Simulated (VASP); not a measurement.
Na4Li12B, 17 atoms in the cell. The cell holds a slab with vacuum, 17 atoms: a = 6.550 Å, b = 10.386 Å, c = 17.406 Å, α = 90.00°, β = 90.00°, γ = 108.38°. 

- Program: VASP 6.6.1
- Task: single point
- Functional: PBE
- Potentials or basis: VASP PAW PBE potentials, release 64 (Na_pv, Li_sv, B)
- Cutoff: 520 eV
- k mesh: 2 × 1 × 1
- Occupations: fermi-dirac, width 0.05 eV
- Spin: no spin polarisation
- Dipole correction: no
- Further INCAR settings: LREAL = Auto; ALGO = Normal; EDIFF = 1e-07; NBANDS = 48

Potentials or basis: VASP PAW PBE potentials, release 64 (Na_pv, Li_sv, B).

Run with:

```console
$ cat potpaw_PBE.64/Na_pv/POTCAR potpaw_PBE.64/Li_sv/POTCAR potpaw_PBE.64/B/POTCAR > POTCAR
$ mpirun -np 1 vasp_std > vasp.out
```

Hardware: 1 thread of Intel(R) Xeon(R) Platinum 8488C (Sapphire Rapids) (shared host).

Q: Estimate the wall time of this run.

A: It took 5.3 min on 1 thread of Intel(R) Xeon(R) Platinum 8488C (Sapphire Rapids), with other jobs on the host, peak memory 1 GiB. Counts: scf iterations 24, k points 2.
